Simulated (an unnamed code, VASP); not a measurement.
## Two plane-wave programs on AlP

```
CELL_PARAMETERS angstrom
-0.03652 2.70273 2.70273
2.70273 -0.03652 2.70273
2.70273 2.70273 -0.03652
ATOMIC_POSITIONS crystal
Al 0.99893 0.99893 0.99893
P 0.25107 0.25107 0.25107
```

Change from the starting cell: shear_111 strain -2.0%.

Alike in both runs: task single point; functional PBE; k mesh 8 × 8 × 8; occupations fermi-dirac, width 0.02 eV; no spin polarisation.

|  | VASP | unnamed code |
| --- | --- | --- |
| version | VASP 6.6.1 | unnamed code |
| potentials or method | VASP PAW PBE potentials, release 64 (Al, P) | plane waves, PAW |
| plane-wave cutoff (eV) | 500 | 420 |
| valence electrons in the cell | 8 | 8 |

VASP gave:

* gap on the k mesh at the Fermi level (eV): 1.43
* pressure (GPa): 3.1
* traceless stress, the component that is largest in VASP (GPa): 0.84
* rms of the force components (eV/Å): 0.005

Problem. What did the unnamed code give for the same quantities?

Solution. gap on the k mesh at the Fermi level (eV): 1.44; pressure (GPa): 3.2; traceless stress, the component that is largest in VASP (GPa): 0.84; rms of the force components (eV/Å): 0.005.

Atom by atom the forces differ by 0.000 eV/Å (rms over components). With one functional, cell and mesh, what is left measures potentials, basis and numerics.

How long it took:

- unnamed code: 2.5 s of wall time on 4 threads of an AMD EPYC (Zen 3), started by `dft run input.yaml --threads 4 --pin off --max-ram 4608MiB --backend cpu --events-out ev --progress --plain --runs-dir out`.

Each time is that of a single run on a host shared with other jobs, which can slow it. A time includes anything else that the run computed. The unnamed code was a development build.
